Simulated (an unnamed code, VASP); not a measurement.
**Two plane-wave programs on Ge**

INCAR

```
SYSTEM = Ge
PREC = Accurate
ENCUT = 520
EDIFF = 1E-6
ISMEAR = 0
SIGMA = 0.15
LREAL = .FALSE.
LASPH = .TRUE.
NELM = 60
ALGO = Normal
ISIF = 2
LWAVE = .FALSE.
LCHARG = .FALSE.
GGA = PS
NBANDS = 36
```

File KPOINTS:

```
Automatic mesh
0
G
  12 12 8
  0 0 0
```

The input POSCAR:

```
Ge
1.0
    3.7970528728      0.0000000000      0.0000000000
   -1.8985264364      3.2883442473      0.0000000000
    0.0000000000      0.0000000000      6.7492899341
Ge
4
Direct
    0.0000000000      0.0000000000      0.0711500000
    0.0000000000      0.0000000000      0.5711500000
    0.3333333333      0.6666666667      0.8211500000
    0.6666666667      0.3333333333      0.3211500000
```

Input for the unnamed code:

```yaml
crystal:
  lattice:
    - [3.7970528728, 0.0, 0.0]
    - [-1.8985264364, 3.2883442473, 0.0]
    - [0.0, 0.0, 6.7492899341]
  atoms:
    - { symbol: Ge, position: [0.0, 0.0, 0.07115] }
    - { symbol: Ge, position: [0.0, 0.0, 0.57115] }
    - { symbol: Ge, position: [0.3333333333, 0.6666666667, 0.82115] }
    - { symbol: Ge, position: [0.6666666667, 0.3333333333, 0.32115] }
basis:
  ecutwfc: 420
kpoints:
  mp_grid: { grid: [12, 12, 8] }
hamiltonian:
  xc: pbesol
scf:
  occupations: { method: gaussian, width: 0.15 }
output:
  forces: true
  stress: true
  eigenvalues: true
```

Change from the starting cell: strain +0.000 along x and y, +0.080 along z, atoms carried along.

Alike in both runs: task single point; functional PBEsol; k mesh 12 × 12 × 8; occupations gaussian, width 0.15 eV; no spin polarisation.

|  | VASP | unnamed code |
| --- | --- | --- |
| version | VASP 6.6.1 | unnamed code |
| potentials or method | VASP PAW PBE potentials, release 64 (Ge_d) | scalar-relativistic, plane waves, PAW |
| plane-wave cutoff (eV) | 520 | 420 |
| valence electrons in the cell | 56 | 56 |

```csv
,VASP,unnamed code,unnamed code less VASP
gap on the k mesh at the Fermi level (eV),none,none,-
pressure (GPa),-5.5,-5.5,-0.02
"traceless stress, the component that is largest in VASP (GPa)",-0.57,-0.58,-0.007
```

VASP's potentials were made for PBE, not for PBEsol. A gap of «none» marks a metal or a gap that the smearing closes.

Run times:

|  | unnamed code | VASP |
| --- | --- | --- |
| wall time | 4.2 s | not given |
| run on | 2 threads | 1 core |
| processor | Intel Xeon Platinum 8488C (Sapphire Rapids) | Intel Xeon 6975P-C (Granite Rapids) |
| launch command | `dft run input.yaml --threads 2 --pin off --max-ram 5120MiB --backend cpu --events-out ev --progress --plain --runs-dir out` | `mpirun -np 1 vasp_std > vasp.out` |

Each run was timed once on a shared host, so it is rough. A run may also have computed things that aren't shown. The unnamed code was a development build.
